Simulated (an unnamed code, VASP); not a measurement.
**CoPdO2 in VASP and in the unnamed code**

The input INCAR:

```
SYSTEM = CoPdO2
  PREC = Accurate
  ENCUT = 700
  EDIFF = 1E-6
  ISMEAR = -1
  SIGMA = 0.05
  LREAL = .False.
  LASPH = .True.
  NELM = 200
  ALGO = Normal
  ISIF = 2
  LWAVE = .False.
  LCHARG = .False.
  ISPIN = 2
  MAGMOM = 0 0.5 0 0
  LORBIT = 11
  NUPDOWN = 0.5
  LMAXMIX = 4
  GGA = PE
  NBANDS = 36
  GGA_COMPAT = .False.
```

The input KPOINTS:

```
Automatic mesh
0
Gamma
  9 9 9
  0 0 0
```

Contents of POSCAR:

```
CoPdO2
1.0
    1.4316899074      0.8265865534      5.9577715763
   -1.4316899074      0.8265865534      5.9577715763
    0.0000000000     -1.6531731068      5.9577715763
Pd Co O
1 1 2
Direct
    0.0000000000      0.0000000000      0.0000000000
    0.5000000000      0.5000000000      0.5000000000
    0.1124760000      0.1124760000      0.1124760000
    0.8875240000      0.8875240000      0.8875240000
```

The input input.yaml:

```yaml
crystal:
  lattice:
    - [1.4316899074, 0.8265865534, 5.9577715763]
    - [-1.4316899074, 0.8265865534, 5.9577715763]
    - [0.0, -1.6531731068, 5.9577715763]
  atoms:
    - { symbol: Pd, position: [0.0, 0.0, 0.0] }
    - { symbol: Co, position: [0.5, 0.5, 0.5], spin: 0.5 }
    - { symbol: O, position: [0.112476, 0.112476, 0.112476] }
    - { symbol: O, position: [0.887524, 0.887524, 0.887524] }
hamiltonian:
  xc: pbe
  pseudopotentials: { kind: paw }
magnetization:
  spin_polarized: true
  initial_magnetization: 0.5
  spin_locking: { lock_magnetization: hard }
kpoints:
  mp_grid: { grid: [9, 9, 9] }
scf:
  occupations: { method: fermi_dirac, width: 0.05 }
  lower_state_search: "off"
output:
  forces: true
  stress: true
  eigenvalues: true
```

Alike in both runs: task single point; functional PBE; k mesh 9 × 9 × 9; occupations fermi-dirac, width 0.05 eV; collinear spin; fixed moment 0.5 μB.

|  | VASP | unnamed code |
| --- | --- | --- |
| version | VASP 6.6.1 | unnamed code |
| potentials or method | VASP PAW PBE potentials, release 64 (Pd_sv_GW, Co_sv, O) | unnamed-code PAW |
| plane-wave cutoff (eV) | 700 | 420 |
| valence electrons in the cell | 47 | 47 |

```csv
,VASP,unnamed code,unnamed code less VASP
pressure (GPa),0.2,0.7,+0.56
"traceless stress, the component that is largest in VASP (GPa)",2.03,1.99,-0.037
rms of the force components (eV/Å),0.102,0.101,-0.0016
net moment per atom (μB),0.12,0.12,0.000
size of the moment on the site where the two differ most (μB),0.23,0.20,-0.028
```

Site moments also hang on the region over which each program counts them. Atom by atom the forces differ by 0.002 eV/Å (rms over components).

How long it took:

|  | VASP | unnamed code |
| --- | --- | --- |
| wall time | not given | 8.9 s |
| run on | 1 core | 2 threads |
| processor | Intel Xeon Platinum 8488C (Sapphire Rapids) | Arm Neoverse V1 |
| launch command | `mpirun -np 1 vasp_std > vasp.out` | `dft run input.yaml --threads 2 --pin off --max-ram 5632MiB --backend cpu --events-out ev --progress --plain --runs-dir out` |

Each time is that of a single run on a host shared with other jobs, which can slow it. A run may also have computed things that aren't shown. The unnamed code was a development build. These times show the scale of the cost.
